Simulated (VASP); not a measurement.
The system is Si2As3.

```
Si As
1.0
     5.53091    0.00000    0.00000
    -2.76545    4.78990    0.00000
     0.00000    0.00000    4.75728
Si As
2 3
Cartesian
  0.0000 3.1933 0.0000
  2.7655 1.5966 0.0000
  2.7655 0.0000 2.3786
  -1.3827 2.3950 2.3786
  1.3827 2.3950 2.3786
```

The cell was generated, and may not be a known phase.

| Quantity | Value |
| --- | --- |
| Program | VASP 6.6.1 |
| Task | relaxation of cell and atoms |
| Functional | PBE |
| Potentials or basis | VASP PAW PBE potentials, release 64 (Si, As) |
| Cutoff | 500 eV |
| k mesh | 4 × 4 × 4 |
| Occupations | gaussian, width 0.2 eV |
| Spin | no spin polarisation |

At the start: pressure -2.2 GPa; volume 25.21 Å³/atom.

How do energy, volume and symmetry change on relaxing?

Over 11 steps the energy falls by 127.1 meV/atom and the volume is 24.99 Å³/atom (-0.9 %); space group P6/mmm (No. 191, to 0.1 Å) before and after.

Step by step:
```
step  energy change (eV)  largest force (eV/Å)  pressure (GPa)  volume (Å³)
   1              0.0000                0.0000           -2.18       126.03
   2             -0.2334                0.0000            0.87       119.73
   3             -0.2618                0.0000            2.71       116.82
   4             -0.4169                0.0000            1.03       121.29
   5             -0.5639                0.0000           -2.71       133.84
   6             -0.5854                0.0000           -1.52       128.93
   7             -0.5901                0.0000           -1.80       130.03
   8             -0.6037                0.0000           -0.14       127.88
   9             -0.6235                0.0000           -1.05       128.90
  10             -0.6235                0.0000           -1.17       129.02
  11             -0.6353                0.0000            0.27       124.95
```

Final structure:
```
Si As
1.0
     6.06599    0.00000    0.00000
    -3.03299    5.25330    0.00000
     0.00000    0.00000    3.92115
Si As
2 3
Direct
  0.33333 0.66667 0.00000
  0.66667 0.33333 0.00000
  0.50000 0.00000 0.50000
  0.00000 0.50000 0.50000
  0.50000 0.50000 0.50000
```

Caveat: a cell axis changed by over 15 % at a fixed basis, so the end point is rough; an odd number of electrons without spin polarisation forces a metal; a magnetic or distorted state may lie lower.

Cost: the PBE cell relaxation behind this (5 atoms in its input) took 4.9 min (wall time) on one MPI rank of Intel Xeon (Emerald Rapids). Launch command: `mpirun -np 1 vasp_std > vasp.out`. The host was shared with other jobs, which can slow a run.
